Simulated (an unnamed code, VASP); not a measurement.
BaO: VASP beside the unnamed code

INCAR

```
SYSTEM = BaO
  ALGO = Normal
  EDIFF = 1E-6
  ENCUT = 600
  GGA = PE
  GGA_COMPAT = .False.
  ISIF = 2
  ISMEAR = 0
  LASPH = .True.
  LCHARG = .True.
  LELF = .True.
  LREAL = .False.
  LVHAR = .True.
  LWAVE = .False.
  NBANDS = 15
  NELM = 120
  PREC = Accurate
  SIGMA = 0.02
```

Contents of KPOINTS:

```
k-points
0
Gamma
  8 8 8
  0 0 0
```

File POSCAR:

```
BaO
1.0
    0.0000000000      2.7869987901      2.7869987901
    2.7869987901      0.0000000000      2.7869987901
    2.7869987901      2.7869987901      0.0000000000
Ba O
1 1
Direct
    0.0000000000      0.0000000000      0.0000000000
    0.5000000000      0.5000000000      0.5000000000
```

Input for the unnamed code:

```yaml
crystal:
  lattice:
    - [0.0, 2.7869987901, 2.7869987901]
    - [2.7869987901, 0.0, 2.7869987901]
    - [2.7869987901, 2.7869987901, 0.0]
  atoms:
    - { symbol: Ba, position: [0.0, 0.0, 0.0] }
    - { symbol: O, position: [0.5, 0.5, 0.5] }
basis:
  ecutwfc: 420
kpoints:
  mp_grid: { grid: [8, 8, 8] }
  band_path:
    path:
      - [[0.0, 0.0, 0.0], [0.5, 0.0, 0.5], [0.625, 0.25, 0.625]]
      - [[0.375, 0.375, 0.75], [0.0, 0.0, 0.0], [0.5, 0.5, 0.5], [0.5, 0.25, 0.75], [0.5, 0.0, 0.5]]
    npoints: 10
hamiltonian:
  xc: pbe
  pseudopotentials: { kind: paw }
scf:
  occupations: { method: gaussian, width: 0.02 }
  n_extra_bands: 7
output:
  forces: true
  stress: true
  eigenvalues: true
  write_density: true
  write_potential: true
  elf: true
  volumetric_format: npy
```

Alike in both runs: task single point; functional PBE; k mesh 8 × 8 × 8; occupations gaussian, width 0.02 eV; no spin polarisation.

|  | VASP | unnamed code |
| --- | --- | --- |
| version | VASP 6.6.1 | unnamed code |
| potentials or method | VASP PAW PBE potentials, release 64 (Ba_sv, O) | scalar-relativistic, plane waves, PAW |
| plane-wave cutoff (eV) | 600 | 420 |
| valence electrons in the cell | 16 | 16 |

The unnamed code gave:

```
gap on the k mesh at the Fermi level (eV) : 2.10
least direct gap on the mesh (eV)         : 2.10
pressure (GPa)                            : 0.0
```

Task: Estimate VASP's values.

Result: gap on the k mesh at the Fermi level (eV): 2.04; least direct gap on the mesh (eV): 2.04; pressure (GPa): 1.5.

Spin-orbit coupling is off throughout.

Cost of the runs:

|  | VASP | unnamed code |
| --- | --- | --- |
| wall time | not given | 2.2 s |
| run on | 1 core | 4 threads |
| processor | Intel Xeon 8259CL | Intel Xeon at 2.5 GHz (Skylake/Cascade Lake) |
| launch command | `mpirun -np 1 vasp_std > vasp.out` | `dft run input.yaml --threads 4 --pin off --max-ram 10240MiB --backend cpu --events-out ev --progress --plain --runs-dir out` |

Each time is that of a single run on a host shared with other jobs, which can slow it. A run may also have computed things that aren't shown. The unnamed code was a development build. These times show the scale of the cost.
